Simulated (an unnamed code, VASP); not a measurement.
## One calculation of TaAs, two programs

```xyz
4
Lattice="4.4140 0.0000 0.0000 0.0000 4.4140 0.0000 0.0000 0.0000 6.2423" Properties=species:S:1:pos:R:3 pbc="T T T"
Ta    0.0000    0.0000    0.0000
Ta    2.2070    2.2070    0.0000
As    2.2070    0.0000    4.6817
As    0.0000    2.2070    1.5606
```

Change from the starting cell: ordered vacancies on the cation sites of antifluorite (P4/nmm, No. 129).

Alike in both runs: task single point; functional PBE; k mesh 4 × 4 × 4; occupations gaussian, width 0.1 eV; no spin polarisation.

|  | VASP | unnamed code |
| --- | --- | --- |
| version | VASP 6.6.1 | unnamed code |
| potentials or method | VASP PAW PBE potentials, release 64 (Ta_pv, As) | scalar-relativistic, plane waves, PAW |
| plane-wave cutoff (eV) | 520 | 420 |
| valence electrons in the cell | 32 | 56 |

```tsv
	VASP	unnamed code	unnamed code less VASP
gap on the k mesh at the Fermi level (eV)	none	none	-
pressure (GPa)	-9.2	-9.3	-0.09
traceless stress, the component that is largest in VASP (GPa)	3.61	3.59	-0.020
rms of the force components (eV/Å)	0.511	0.523	+0.0115
```

Atom by atom the forces differ by 0.011 eV/Å (rms over components). A gap of «none» marks a metal or a gap that the smearing closes. VASP's potentials hold 32 valence electrons a cell and the unnamed code's 56, so a difference there can come from the potentials and not from the codes.

Neither program's run includes spin-orbit coupling.

Time and hardware:

|  | VASP | unnamed code |
| --- | --- | --- |
| wall time | not given | 4.9 s |
| run on | 1 core | 1 thread |
| processor | AMD EPYC 7R13 (Zen 3) | Arm Neoverse V1 |
| launch command | `mpirun -np 1 vasp_std > vasp.out` | `dft run input.yaml --threads 1 --pin off --max-ram 2048MiB --backend cpu --events-out ev --progress --plain --runs-dir out` |

Each run was timed once on a host shared with other jobs, which can slow it. A time includes anything else that the run computed. The unnamed code was a development build.
